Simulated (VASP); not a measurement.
Runs of VASP 6.6.1 on ZnSb2C. The structure is trigonal, space group P3m1 (No. 156). Conventional cell: a = 3.893 Å, b = 3.893 Å, c = 6.696 Å, α = 90.00°, β = 90.00°, γ = 120.00°. Zn (site symmetry 3m) has 4 Sb at 2.54 to 2.60 Å within 3.3 Å. C (site symmetry 3m) has 4 Sb at 2.19 to 2.36 Å within 2.9 Å. Sb (site symmetry 3m) has 3 C at 2.36 Å and 1 Zn at 2.60 Å within 3.1 Å. Sb (site symmetry 3m) has 1 C at 2.19 Å and 3 Zn at 2.54 Å within 2.9 Å. 

```csv
level,spin,smearing,gap on the mesh (eV),pressure (GPa),largest force (eV/Å)
PBE,off,methfessel-paxton 0.2 eV,none,1.8,0.16
PBE,off,methfessel-paxton 0.001 eV,none,(a),0.17
PBE,"collinear, zero start",fermi-dirac 0.02 eV,none,1.8,0.16
PBEsol,off,fermi-dirac 0.02 eV,none,-1.4,0.12
```

Alike in all rows: task single point; potentials or basis VASP PAW PBE potentials, release 64 (Zn, C, Sb); cell as given; k mesh 6 × 6 × 4; cutoff (eV) 600.

Problem. Estimate the missing entries.

Solution. (a) 1.7.

Caveats: spin-orbit coupling is left out, which moves the levels of the heavy elements; the PAW data sets were made with another functional, which shifts forces and pressure a little (at least some runs).

A k mesh can miss the band edges, and the runs leave out spin-orbit coupling on Sb.

A gap of «none» marks levels without a gap at the run's occupations.

Wall time of the runs with 4 atoms in the input: PBEsol single point, 46 s; PBE single point (3 runs), 74 s to 1.8 min each. They ran on one MPI rank of Intel Xeon 8481C. Launch command: `mpirun -np 1 vasp_std > vasp.out`. The times give a sense of scale, and aren't a controlled comparison. The hosts were shared, so the times are rough.
